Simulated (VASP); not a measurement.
**InO5: single point with PBE**

The system is InO5.

```
In O
1.0
     0.00000    3.07651    3.07651
     3.07651    0.00000    3.07651
     3.07651    3.07651    0.00000
In O
1 5
Direct
  0.00000 0.00000 0.00000
  0.37559 0.87324 0.37559
  0.37559 0.37559 0.87324
  0.37559 0.37559 0.37559
  0.87324 0.37559 0.37559
  0.75000 0.75000 0.75000
```

| Item | Value |
| --- | --- |
| Program | VASP 6.6.1 |
| Task | single point |
| Functional | PBE |
| Potentials or basis | VASP PAW PBE potentials, release 64 (In_d, O) |
| Cutoff | 520 eV |
| k mesh | 10 × 10 × 10 |
| Occupations | gaussian, width 0.1 eV |
| Spin | collinear spin, ferromagnetic start |
| Starting moments | [0.0, 0.48, 0.48, 0.48, 0.48, 1.33] μB |
| Dipole correction | no |
| k mesh for the DOS | 15 × 15 × 15 |
| Occupations for the DOS | tetrahedron |
| Further INCAR settings | ALGO = Normal; EDIFF = 1e-07 |

```json
{"Net moment": "2.94 μB per cell", "Site moments": "In -0.09; O +0.41, +1.03 (each value once) μB", "Valence electrons inside the program's atomic spheres": "In 10.89; O 4.69, 4.73 (each value once)"}
```

Levels at points of the mesh, in eV from the Fermi level:
Spin up:
| k point | band 21 | band 22 | band 23 | band 24 | band 25 | band 26 |
| --- | --- | --- | --- | --- | --- | --- |
| (0.00, 0.00, 0.00) | -0.27 | -0.27 | -0.19 | 0.97 | 0.97 | 0.97 |
Spin down:
```tsv
k point	band 18	band 19	band 20	band 21	band 22	band 23
(0.00, 0.00, 0.00)	-0.88	-0.88	-0.18	0.83	0.83	0.83
```

It took 2.5 min on 1 thread of Intel(R) Xeon(R) 6975P-C (Granite Rapids), on a shared host, peak memory 0.39 GiB.

Caveat: spin-orbit coupling is left out, which moves the levels of the heavy elements.
